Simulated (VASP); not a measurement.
A run of VASP 6.6.1:

INCAR

```
SYSTEM = Ge
PREC     = Accurate       ! precision mode
ENCUT    = 520            ! plane-wave cutoff, eV
EDIFF    = 1E-6           ! SCF threshold, eV
ISMEAR   = -1             ! smearing method
SIGMA    = 0.2585         ! smearing width, eV
LREAL    = .False.        ! projectors in reciprocal space
LASPH    = .True.         ! aspherical terms in the spheres
NELM     = 80             ! most SCF steps
ALGO     = Normal         ! electronic algorithm
ISIF     = 2              ! what is computed and relaxed
LWAVE    = .False.        ! write WAVECAR
LCHARG   = .True.         ! write CHGCAR
GGA      = PE             ! functional
LELF     = .True.         ! ELF
LVHAR    = .True.       
ISYM     = 0            
NBANDS   = 111            ! bands
```

File KPOINTS:

```
Automatic mesh
0
Gamma
  1 1 1
  0.25 0.25 0.25
```

File POSCAR:

```
Ge
1.0
    6.6784480000      0.0216250000     -0.1503050000
    0.0216250000      7.0326220000     -0.1691540000
   -0.1503050000     -0.1691540000      6.8752970000
Ge
14
Direct
    0.2215817162      0.7848946483      0.9440691666
    0.7119160404      0.1987355994      0.7577919124
    0.8480944472      0.7043658517      0.7873229531
    1.0091628986      0.2354447124      0.4488502307
    0.2628833979      0.1894202775      0.1122472072
   -0.0511156513      0.8859226268      0.1599937309
    0.1824507343      0.6394488636      0.5271802208
    0.9218104136      0.5150602692      1.0961451147
    0.5399023727      0.5404690987      0.5256882046
    0.2979540696      0.4449610477      0.8346897490
    0.3358499832      0.0471505265      0.5116614790
    0.6515278953      0.7780953536      0.2566879426
    0.6148070249      0.3040564344      0.3073481672
    0.8825131891      0.9117896328      0.5203079966
```

Potentials or basis: VASP PAW PBE potentials, release 64 (Ge_d).

Run with:

```bash
$ cat potpaw_PBE.64/Ge_d/POTCAR > POTCAR
$ mpirun -np 1 vasp_std > vasp.out
```

Hardware: 1 thread of Intel(R) Xeon(R) Platinum 8259CL CPU @ 2.50GHz (Skylake/Cascade Lake) (shared host).

Task: How long does it take, and how much memory?

Result: Wall time 91 s on 1 thread of Intel(R) Xeon(R) Platinum 8259CL CPU @ 2.50GHz (Skylake/Cascade Lake), on a shared host, peak memory 0.35 GiB. Counts: scf iterations 16, k points 1.
